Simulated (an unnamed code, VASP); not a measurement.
## Ge in VASP and in the unnamed code

```xyz
1
Lattice="1.4670 -2.7305 0.0000 1.4670 2.7305 0.0000 0.0000 0.0000 2.6308" Properties=species:S:1:pos:R:3 pbc="T T T"
Ge    1.4670    0.0000    0.0000
```

Change from the starting cell: strain +0.050 along x and y, -0.025 along z, atoms carried along.

Alike in both runs: task single point; functional r2SCAN; k mesh 20 × 20 × 18; occupations gaussian, width 0.15 eV; no spin polarisation.

|  | VASP | unnamed code |
| --- | --- | --- |
| version | VASP 6.6.1 | unnamed code |
| potentials or method | VASP PAW PBE potentials, release 64 (Ge_d) | scalar-relativistic, plane waves, PAW |
| plane-wave cutoff (eV) | 520 | 500 |
| valence electrons in the cell | 14 | 14 |

VASP gave:

| Quantity | Value |
| --- | --- |
| gap on the k mesh at the Fermi level (eV) | none |
| pressure (GPa) | -6.3 |
| traceless stress, the component that is largest in VASP (GPa) | 6.20 |

Estimate the unnamed code's values.

gap on the k mesh at the Fermi level (eV): none; pressure (GPa): -6.2; traceless stress, the component that is largest in VASP (GPa): 6.17.

VASP's potentials were made for PBE, not for r2SCAN. A gap of «none» marks a metal or a gap that the smearing closes. With one functional, cell and mesh, what is left measures potentials, basis and numerics.

Run times:

|  | VASP | unnamed code |
| --- | --- | --- |
| wall time | not given | 22 s |
| run on | 1 core | 1 thread |
| processor | Intel Xeon 8259CL | Intel Xeon Platinum 8488C (Sapphire Rapids) |
| launch command | `mpirun -np 1 vasp_std > vasp.out` | `dft run input.yaml --threads 1 --pin off --max-ram 2560MiB --backend cpu --events-out ev --progress --plain --runs-dir out` |

Each time is that of a single run on a shared host, so it is rough. A time includes anything else that the run computed. The unnamed code was a development build.
